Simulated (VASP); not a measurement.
Runs of VASP 6.6.1 on AcS2. The structure is that of space group Fm-3m (No. 225), or close to it. The cells are those of the table. 

```tsv
cell	k mesh	gap on the mesh (eV)	pressure (GPa)
a = 4.900 Å, angles 60.0°, 3 atoms	4 × 4 × 4	none	(c)
a = 5.070 Å, angles 60.0°, 3 atoms	4 × 4 × 4	none	-5.1
a = 4.873 Å, angles 60.0°, 3 atoms	8 × 8 × 8	none	(a)
a = 5.337 Å, angles 60.0°, 3 atoms	4 × 4 × 4	none	-9.3
a = 4.840 Å, angles 60.0°, 3 atoms	8 × 8 × 8	none	(b)
a = 4.939 Å, angles 60.0°, 3 atoms	8 × 8 × 8	none	-1.1
a = 4.984 Å, angles 60.0°, 3 atoms	4 × 4 × 4	none	-2.9
a = 4.906 Å, angles 60.0°, 3 atoms	8 × 8 × 8	none	0.0
```

Alike in all rows: task single point; level PBEsol; potentials or basis VASP PAW PBE potentials, release 64 (Ac, S); no spin polarisation; cutoff (eV) 500; smearing gaussian 0.05 eV.

Question: Fill in the values left out.

Answer: (a) 1.3; (b) 2.6; (c) -0.1.

Caveats: some runs use coarse meshes; the PAW data sets were made with another functional, which shifts forces and pressure a little; spin-orbit coupling is left out, which moves the levels of the heavy elements; an odd number of electrons without spin polarisation forces a metal; a magnetic or distorted state may lie lower.

A k mesh can miss the band edges, and the runs leave out spin-orbit coupling on Ac.

A gap of «none» marks levels without a gap at the run's occupations.

Run times: 8 timed runs behind this (PBEsol single point; inputs of 3 atoms) took 29 to 84 s of wall time each (median 56 s), on one MPI rank of Intel Xeon 8259CL. Launch command: `mpirun -np 1 vasp_std > vasp.out`. The hosts were shared, so the times are rough.
